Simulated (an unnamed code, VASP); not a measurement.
# One calculation of Ge, two programs

```
Ge
1.0
     2.74915    0.00000    0.00000
     0.00000    2.74915    0.00000
     0.00000    0.00000    2.74915
Ge
1
Direct
  0.00000 0.00000 0.00000
```

Alike in both runs: task relaxation of cell and atoms; functional LDA; k mesh 11 × 11 × 11; occupations fermi-dirac, width 0.1 eV; no spin polarisation.

|  | VASP | unnamed code |
| --- | --- | --- |
| version | VASP 6.6.1 | unnamed code |
| potentials or method | VASP PAW LDA potentials, release 64 (Ge_d), cutoff 600 eV | plane waves (420 eV) with PAW, scalar-relativistic |
| valence electrons in the cell | 14 | 14 |

|  | VASP | unnamed code | unnamed code less VASP |
| --- | --- | --- | --- |
| relaxed volume (Å³/atom) | 18.57 | 18.54 | -0.029 |
| relaxed cell length with the largest relative difference (Å) | 2.648 | 2.647 | -0.0014 |

LDA's correlation is that of Perdew and Zunger in VASP and of Perdew and Wang (1992) in the unnamed code.

Run times:

- unnamed code: 2.5 s of wall time on 2 threads of an Arm Neoverse V1, started by `dft run input.yaml --threads 2 --pin off --max-ram 5120MiB --backend cpu --events-out ev --progress --plain --runs-dir out`.

Each time is that of a single run on a shared host, so it is rough. The unnamed code's time covers its whole relaxation, of 5 steps. The unnamed code was a development build. These times show the scale of the cost.
